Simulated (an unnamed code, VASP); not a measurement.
## Te in VASP and in the unnamed code

```xyz
1
Lattice="-1.9354 1.9354 1.9354 1.9354 -1.9354 1.9354 1.9354 1.9354 -1.9354" Properties=species:S:1:pos:R:3 pbc="T T T"
Te    0.0000    0.0000    0.0000
```

Alike in both runs: task relaxation of cell and atoms; functional PBE; k mesh 15 × 15 × 15; occupations fermi-dirac, width 0.05 eV; non-collinear spin, spin-orbit coupling.

|  | VASP | unnamed code |
| --- | --- | --- |
| version | VASP 6.6.1 | unnamed code |
| potentials or method | VASP PAW PBE potentials, release 64 (Te) | PAW with the unnamed code's default frozen-core files, fully relativistic files with spin-orbit coupling |
| plane-wave cutoff (eV) | 600 | 420 |
| valence electrons in the cell | 6 | 16 |

The unnamed code gave:

| Property | Result |
| --- | --- |
| relaxed volume (Å³/atom) | 28.89 |
| relaxed length of the cell vector where the two differ most in proportion (Å) | 3.348 |

Problem. Which values does VASP return?

Solution. Relaxed volume (Å³/atom): 28.84; relaxed length of the cell vector where the two differ most in proportion (Å): 3.346.

VASP's potentials hold 6 valence electrons a cell and the unnamed code's 16, so a difference there can come from the potentials and not from the codes.

Cost of the runs:

- unnamed code: 16 s of wall time on 2 threads of an Arm Neoverse V1, started by `dft run input.yaml --threads 2 --pin off --max-ram 5120MiB --backend cpu --events-out ev --progress --plain --runs-dir out`.

Each time is that of a single run on a host shared with other jobs, which can slow it. The unnamed code's time covers its whole relaxation, of 3 steps. The unnamed code was a development build.
